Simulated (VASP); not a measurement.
Wanted: the native input for a VASP 6.6.1 run.

```
Task                   : single point
Functional             : PBE
Potentials or basis    : VASP PAW PBE potentials, release 64 (Mg, Se)
Cutoff                 : 600 eV
k mesh                 : 4 × 4 × 4
Occupations            : gaussian, width 0.15 eV
Spin                   : no spin polarisation
Dipole correction      : no
Further INCAR settings : ALGO = Normal; EDIFF = 1e-06; NBANDS = 11
```

The structure of MgSe lies in POSCAR:

```
MgSe
1.0
    0.0000000000      2.9916350427      2.9916350427
    2.9916350427      0.0000000000      2.9916350427
    2.9916350427      2.9916350427      0.0000000000
Mg Se
1 1
Direct
    0.0000000000      0.0000000000      0.0000000000
    0.7500000000      0.7500000000      0.7500000000
```

These files were run (other wordings do the same):

INCAR

```
SYSTEM = MgSe
PREC     = Accurate       ! precision mode
ENCUT    = 600            ! plane-wave cutoff, eV
EDIFF    = 1E-6           ! SCF threshold, eV
ISMEAR   = 0              ! smearing method
SIGMA    = 0.15           ! smearing width, eV
LREAL    = .FALSE.        ! projectors in reciprocal space
LASPH    = .TRUE.         ! aspherical terms in the spheres
NELM     = 120            ! most SCF steps
ALGO     = Normal         ! electronic algorithm
ISIF     = 2              ! what is computed and relaxed
LWAVE    = .FALSE.        ! write WAVECAR
LCHARG   = .FALSE.        ! write CHGCAR
GGA      = PE             ! functional
NBANDS   = 11             ! bands
GGA_COMPAT= .FALSE.
```

KPOINTS

```
regular mesh
0
G
  4 4 4
  0 0 0
```

Potentials or basis: VASP PAW PBE potentials, release 64 (Mg, Se).

The run is started by

```console
$ cat potpaw_PBE.64/Mg/POTCAR potpaw_PBE.64/Se/POTCAR > POTCAR
$ mpirun -np 1 vasp_std > vasp.out
```

It gave:

The pressure is 0.3 GPa and the band gap on the k mesh is 2.56 eV, direct.

Caveat: the k points lie up to 0.45 Å⁻¹ apart.

Run time: 4.8 s on 1 thread of Intel(R) Xeon(R) 6975P-C (Granite Rapids) (shared host), peak memory 0.2 GiB.
